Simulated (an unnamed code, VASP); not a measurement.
# One calculation of Pd, two programs

The input INCAR:

```
PREC = Accurate ; ENCUT = 520
EDIFF = 1E-6 ; ISMEAR = -1
SIGMA = 0.1 ; LREAL = False
LASPH = True ; NELM = 150
ALGO = Normal ; ISIF = 2
LWAVE = False ; LCHARG = False
MAGMOM = 0 0 0 ; LORBIT = 11
LSORBIT = True ; GGA_COMPAT = False
LORBMOM = True ; LMAXMIX = 4
GGA = CA ; NBANDS = 21
```

KPOINTS

```
Automatic mesh
0
Gamma
  14 14 14
```

Contents of POSCAR:

```
Pd
1.0
    0.0000000000      1.9211411159      1.9211411159
    1.9211411159      0.0000000000      1.9211411159
    1.9211411159      1.9211411159      0.0000000000
Pd
1
Direct
    0.0000000000      0.0000000000      0.0000000000
```

Input for the unnamed code:

```yaml
crystal:
  lattice:
    - [0.0, 1.9211411159, 1.9211411159]
    - [1.9211411159, 0.0, 1.9211411159]
    - [1.9211411159, 1.9211411159, 0.0]
  atoms:
    - { symbol: Pd, position: [0.0, 0.0, 0.0] }
hamiltonian:
  xc: lda
  pseudopotentials:
    kind: paw_fr
    paw:
      Pd: "pseudopotentials/Pd.paw"
basis:
  ecutwfc: 420
  fft_grid_basis: typed
kpoints:
  mp_grid: { grid: [14, 14, 14], shift: [0, 0, 0] }
magnetization:
  noncollinear: true
  spin_orbit: true
scf:
  occupations: { method: fermi_dirac, width: 0.1 }
```

Alike in both runs: task single point; functional LDA; k mesh 14 × 14 × 14; occupations fermi-dirac, width 0.1 eV; non-collinear spin, spin-orbit coupling.

```csv
,VASP,unnamed code
version,VASP 6.6.1,unnamed code
potentials or method,"VASP PAW LDA potentials, release 64 (Pd), cutoff 520 eV","plane waves (420 eV) with PAW, fully relativistic with spin-orbit coupling"
valence electrons in the cell,10,18
```

```csv
,VASP,unnamed code,unnamed code less VASP
net moment per atom (μB),0.00,0.00,0.000
```

LDA's correlation is that of Perdew and Zunger in VASP and of Perdew and Wang (1992) in the unnamed code. VASP's potentials hold 10 valence electrons a cell and the unnamed code's 18, so a difference there can come from the potentials and not from the codes.
